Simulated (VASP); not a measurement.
# Nb (Im-3m) in VASP: single point with PBEsol

Aim: the single point of Nb with PBEsol.

All numbers are computed with VASP 6.6.1; they aren't measurements. Logs are shortened: lines on timing, memory, paths and dates and some standing lists are left out, and cuts for length are marked.

## (1) The cell of the first run

The structure is cubic, space group Im-3m (No. 229). Conventional cell: a = 3.271 Å, b = 3.271 Å, c = 3.271 Å, α = 90.00°, β = 90.00°, γ = 90.00°. Nb (site symmetry m-3m) has 14 Nb at 2.83 to 3.27 Å within 3.7 Å.

## (2) Single point, PBEsol

The input, INCAR:

```
PREC = Accurate
ENCUT = 500
EDIFF = 1E-6
ISMEAR = 0
SIGMA = 0.1
LREAL = False
LASPH = True
NELM = 120
ALGO = Normal
ISIF = 2
LWAVE = False
LCHARG = False
GGA = PS
NBANDS = 12
GGA_COMPAT = False
```

The input, KPOINTS:

```
regular mesh
0
Gamma
  24 24 24
```

The input, POSCAR:

```
Nb
1.0
   -1.6356526255      1.6356526255      1.6356526255
    1.6356526255     -1.6356526255      1.6356526255
    1.6356526255      1.6356526255     -1.6356526255
Nb
1
Direct
    0.0000000000      0.0000000000      0.0000000000
```

Potentials or basis: VASP PAW PBE potentials, release 64 (Nb_sv).

Run with:

```sh
cat potpaw_PBE.64/Nb_sv/POTCAR > POTCAR
mpirun -np 1 vasp_std > vasp.out
```

OUTCAR:

```text
PREC = Accurate
   ENCUT = 500
   EDIFF = 1E-6
   ISMEAR = 0
   LREAL = False
   LASPH = True
   NELM = 120
   ISIF = 2
   GGA = PS

 ion  position               nearest neighbor table
   1  0.000  0.000  0.000-

  LATTYP: Found a body centered cubic cell.
 ALAT       =     3.2713052510

  Lattice vectors:

 A1 = (  -1.6356526255,   1.6356526255,   1.6356526255)
 A2 = (   1.6356526255,  -1.6356526255,   1.6356526255)
 A3 = (   1.6356526255,   1.6356526255,  -1.6356526255)

Analysis of symmetry for initial positions (statically):
=====================================================================
 Subroutine PRICEL returns:
 Original cell was already a primitive cell.

 Routine SETGRP: Setting up the symmetry group for a
 body centered cubic supercell.

 Subroutine GETGRP returns: Found 48 space group operations
 (whereof 48 operations were pure point group operations)
 out of a pool of 48 trial point group operations.

The static configuration has the point symmetry O_h .

Analysis of symmetry for dynamics (positions and initial velocities):
=====================================================================
 Subroutine PRICEL returns:
 Original cell was already a primitive cell.

 Routine SETGRP: Setting up the symmetry group for a
 body centered cubic supercell.

 Subroutine GETGRP returns: Found 48 space group operations
 (whereof 48 operations were pure point group operations)
 out of a pool of 48 trial point group operations.

The dynamic configuration has the point symmetry O_h .

 Subroutine INISYM returns: Found 48 space group operations
 (whereof 48 operations are pure point group operations),
 and found     1 'primitive' translations

----------------------------------------------------------------------------------------

                                     Primitive cell

  volume of cell :      17.5038

  direct lattice vectors                    reciprocal lattice vectors
    -1.635652625  1.635652625  1.635652625     0.000000000  0.305688379  0.305688379
     1.635652625 -1.635652625  1.635652625     0.305688379  0.000000000  0.305688379
     1.635652625  1.635652625 -1.635652625     0.305688379  0.305688379  0.000000000

  length of vectors
     2.833033451  2.833033451  2.833033451     0.432308652  0.432308652  0.432308652

  position of ions in fractional coordinates (direct lattice)
     0.000000000  0.000000000  0.000000000

  ion indices of the primitive-cell ions
   primitive index   ion index
                 1           1

----------------------------------------------------------------------------------------

 KPOINTS: regular mesh

Automatic generation of k-mesh.
 Grid dimensions read from file:
 generate k-points for:   24   24   24

 Generating k-lattice:

  Cartesian coordinates                     Fractional coordinates (reciprocal lattice)
     0.000000000  0.012737016  0.012737016     0.041666667  0.000000000  0.000000000
     0.012737016  0.000000000  0.012737016     0.000000000  0.041666667  0.000000000
     0.012737016  0.012737016  0.000000000     0.000000000  0.000000000  0.041666667

  Length of vectors
     0.018012860  0.018012860  0.018012860

  Shift w.r.t. Gamma in fractional coordinates (k-lattice)
     0.000000000  0.000000000  0.000000000

 Subroutine IBZKPT returns following result:
 ===========================================

 Found    413 irreducible k-points:

 Following reciprocal coordinates:
            Coordinates               Weight
  0.000000  0.000000  0.000000      1.000000
  0.041667  0.000000  0.000000     12.000000
  0.083333  0.000000  0.000000     12.000000
  0.125000  0.000000  0.000000     12.000000
  0.166667  0.000000  0.000000     12.000000
  0.208333  0.000000  0.000000     12.000000
[... 16 lines left out ...]
  0.416667  0.041667  0.000000     48.000000
  0.458333  0.041667  0.000000     48.000000
 [... further k-points ...]
   k-points           NKPTS =    413   k-points in BZ     NKDIM =    413   number of bands    NBANDS=     12
   number of dos      NEDOS =    301   number of ions     NIONS =      1
   total plane-waves  NPLWV =  13824
   dimension x,y,z NGX =    24 NGY =   24 NGZ =   24
   dimension x,y,z NGXF=    48 NGYF=   48 NGZF=   48
   ions per type =               1
   NGX,Y,Z   is equivalent  to a cutoff of  14.08, 14.08, 14.08 a.u.
   NGXF,Y,Z  is equivalent  to a cutoff of  28.17, 28.17, 28.17 a.u.
 SYSTEM =  unknown system
   PREC   = accura    normal or accurate (medium, high low for compatibility)
   ISTART =      0    job   : 0-new  1-cont  2-samecut
   ICHARG =      2    charge: 1-file 2-atom 10-const
   ISPIN  =      1    spin polarized calculation?
   LNONCOLLINEAR =      F non collinear calculations
   LSORBIT =      F    spin-orbit coupling
   LASPH  =      T    aspherical Exc in radial PAW
   ENCUT  =  500.0 eV  36.75 Ry    6.06 a.u.   5.17  5.17  5.17*2*pi/ulx,y,z
   NELM   =    120;   NELMIN=  2; NELMDL= -5     # of ELM steps
   EDIFF  = 0.1E-05   stopping-criterion for ELM
   LREAL  =      F    real-space projection
   EDIFFG = 0.1E-04   stopping-criterion for IOM
   NSW    =      0    number of steps for IOM
   IBRION =     -1    ionic relax: 0-MD 1-quasi-New 2-CG
   NFREE  =      0    steps in history (QN), initial steepest desc. (CG)
   ISIF   =      2    stress and relaxation
   ISYM   =      2    0-nonsym 1-usesym 2-fastsym
   POTIM  = 0.5000    time-step for ionic-motion
   TEBEG  =    0.0;   TEEND  =   0.0 temperature during run
   PSTRESS=    0.0 pullay stress
   NELECT =      13.0000    total number of electrons
   NUPDOWN=      -1.0000    fix difference up-down
   EMIN   =  10.00;   EMAX   =-10.00  energy-range for DOS
   EFERMI =   0.00;   METHOD = LEGACY
   ISMEAR =     0;   SIGMA  =   0.10  broadening in eV -4-tet -1-fermi 0-gaus
   EFERMI_NEDOS =   21; number of points for ismear=-14 and -15
   IALGO  =     38    algorithm
   IMIX   =      4    mixing-type and parameters
     AMIX     =   0.40;   BMIX     =  1.00
     AMIX_MAG =   1.60;   BMIX_MAG =  1.00
  volume/ion in A,a.u.               =      17.50       118.12
  Fermi-wavevector in a.u.,A,eV,Ry     =   1.482557  2.801627 29.905289  2.197977
  Thomas-Fermi vector in A             =   2.596329
   LORBIT       =      0    0 simple, 1 ext, 2 COOP (PROOUT), +10 PAW based schemes
   GGA     = PS    functional components
   LHFCALC =     F    Hartree Fock is set to
   AEXX    =    0.0000 exact exchange contribution
   IVDW    =     0    specifies the selected vdW correction
   LEPSILON=     F    determine dielectric tensor
   LRPA    =     F    only Hartree local field effects (RPA)
 non-spin polarized calculation
 Gauss-broadening in eV      SIGMA  =   0.10
  energy-cutoff  :      500.00
  volume of cell :       17.50
 maximum number of plane-waves:       466
 NGX is ok and might be reduce to    24

 number of electron      13.0000001 magnetization

 Free energy of the ion-electron system (eV)
  ---------------------------------------------------
  ext. energy  EPLUGINS =         0.00000000
  ---------------------------------------------------
  free energy    TOTEN  =       -10.95621210 eV

  energy without entropy =      -10.94922122  energy(sigma->0) =      -10.95271666

 E-fermi :  11.4501     XC(G=0): -12.7781

 val. band max:       11.4495042234   @ k =  -0.2083   0.2083   0.1250
 cond. band min:      11.4502836047   @ k =  -0.2083   0.2083   0.1250
 fundamental gap:      0.0007793813
 Fermi energy:        11.4500825499

 k-point     1 :       0.0000    0.0000    0.0000
  band No.  band energies     occupation
      1     -42.7845      2.00000
      2     -18.0355      2.00000
      3     -18.0355      2.00000
      4     -18.0355      2.00000
      5       5.4249      2.00000
      6      11.8057      0.00000
      7      11.8057      0.00000
      8      11.8057      0.00000
      9      14.8123      0.00000
     10      14.8123      0.00000
     11      25.7375      0.00000
     12      25.7375      0.00000

 k-point     2 :       0.0417    0.0000    0.0000
  band No.  band energies     occupation
      1     -42.7799      2.00000
      2     -18.0633      2.00000
      3     -18.0439      2.00000
      4     -18.0358      2.00000
      5       5.5000      2.00000
      6      11.7584      0.00001
      7      11.7954      0.00000
      8      11.8772      0.00000
      9      14.7352      0.00000
     10      14.8118      0.00000
     11      25.8020      0.00000
     12      25.8671      0.00000

 k-point     3 :       0.0833    0.0000    0.0000
  band No.  band energies     occupation
      1     -42.7664      2.00000
      2     -18.1441      2.00000
      3     -18.0682      2.00000
      4     -18.0365      2.00000
      5       5.7197      2.00000
      6      11.6234      0.01427
      7      11.7567      0.00001
      8      12.0908      0.00000
      9      14.5441      0.00000
     10      14.8130      0.00000
     11      25.9780      0.00000
     12      26.2487      0.00000
[... 286 lines left out ...]
 k-point    23 :       0.4167    0.0417    0.0000
  band No.  band energies     occupation
      1     -42.5160      2.00000
      2     -19.4716      2.00000
      3     -18.4947      2.00000
      4     -18.0613      2.00000
      5       7.6941      2.00000
      6       9.7754      2.00000
      7      13.2578      0.00000
      8      14.8648      0.00000
      9      15.5913      0.00000
     10      17.7740      0.00000
     11      23.4914      0.00000
     12      24.2985      0.00000

 k-point    24 :       0.4583    0.0417    0.0000
  band No.  band energies     occupation
      1     -42.5064      2.00000
      2     -19.5176      2.00000
      3     -18.5104      2.00000
      4     -18.0619      2.00000
      5       7.6468      2.00000
      6       9.7198      2.00000
      7      13.6260      0.00000
      8      14.8429      0.00000
      9      15.6782      0.00000
     10      18.1476      0.00000
     11      23.2794      0.00000
     12      23.9320      0.00000

 [... further k-points ...]

------------------------ aborting loop because EDIFF is reached ----------------------------------------

  FORCE on cell =-STRESS in cart. coord.  units (eV):
  Direction    XX          YY          ZZ          XY          YZ          ZX
  --------------------------------------------------------------------------------------
  -------------------------------------------------------------------------------------
  Total       -0.0409051     -0.0409051     -0.0409051      0.0000000      0.0000000     -0.0000000
  in kB       -3.7441639     -3.7441639     -3.7441639      0.0000000      0.0000000     -0.0000000
  external PRESSURE =      -3.7441639 kB  Pullay stress =       0.0000000 kB

 VOLUME and BASIS-vectors are now :
 -----------------------------------------------------------------------------
  energy-cutoff  :      500.00
  volume of cell :       17.50
      direct lattice vectors                 reciprocal lattice vectors
    -1.635652625  1.635652625  1.635652625     0.000000000  0.305688379  0.305688379
     1.635652625 -1.635652625  1.635652625     0.305688379  0.000000000  0.305688379
     1.635652625  1.635652625 -1.635652625     0.305688379  0.305688379  0.000000000

 POSITION                                       TOTAL-FORCE (eV/Angst)
 -----------------------------------------------------------------------------------
      0.00000      0.00000      0.00000         0.000000      0.000000      0.000000
 -----------------------------------------------------------------------------------
    total drift:                                0.000000      0.000000     -0.000000

  FREE ENERGIE OF THE ION-ELECTRON SYSTEM (eV)
  ---------------------------------------------------
  free  energy   TOTEN  =       -10.9562120956 eV

  energy  without entropy=      -10.9492212218  energy(sigma->0) =      -10.95271666
```

Run time: 65 s. Hardware: 1 thread of Intel Xeon 8481C, shared host; peak memory 0.2 GiB.

What came out:

```
Free energy            : -10.9562 eV
Pressure               : -0.4 GPa
Band gap on the k mesh : zero (an odd number of electrons rules out a gap without spin polarisation)
```

Caveat: the PAW data sets were made with another functional, which shifts forces and pressure a little.
